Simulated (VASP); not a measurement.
Crystal: Ni.

```xyz
2
Lattice="2.4918 0.0000 0.0000 -1.2459 2.1579 0.0000 0.0000 0.0000 4.0690" Properties=species:S:1:pos:R:3 pbc="T T T"
Ni    0.0000    1.4386    1.0173
Ni    1.2459    0.7193    3.0518
```

This isn't the form of Ni at room conditions, which is fcc.

* Program: VASP 6.6.1
* Task: relaxation of cell and atoms
* Functional: LDA
* Potentials or basis: VASP PAW LDA potentials, release 64 (Ni)
* Cutoff: 600 eV
* k mesh: 14 × 14 × 8
* Occupations: fermi-dirac, width 0.1 eV
* Spin: no spin polarisation

At the start: pressure -17.5 GPa; volume 10.94 Å³/atom.

Q: Where does the relaxation end?

A: Over 6 steps the energy falls by 53.9 meV/atom and the volume is 10.04 Å³/atom (-8.3 %); space group P6_3/mmc (No. 194, to 0.1 Å) before and after.

The path:
```csv
step,energy change (eV),largest force (eV/Å),pressure (GPa),volume (Å³)
1,0.0000,0.0000,-17.50,21.88
2,0.0385,0.0000,29.02,18.31
3,-0.1075,0.0000,-0.43,20.11
4,-0.1075,0.0000,0.06,20.07
5,-0.1077,0.0000,0.04,20.07
6,-0.1078,0.0000,0.00,20.07
```

Final structure:
```xyz
2
Lattice="2.4156 0.0000 0.0000 -1.2078 2.0919 0.0000 0.0000 0.0000 3.9721" Properties=species:S:1:pos:R:3 pbc="T T T"
Ni    0.0000    1.3946    0.9930
Ni    1.2078    0.6973    2.9791
```

Caveat: the run has no spin polarisation.

The LDA cell relaxation behind this (2 atoms in its input) took 3.6 min (wall time) on one MPI rank of Intel Xeon 8259CL. Launch command: `mpirun -np 1 vasp_std > vasp.out`. The host was shared, so the time is rough.
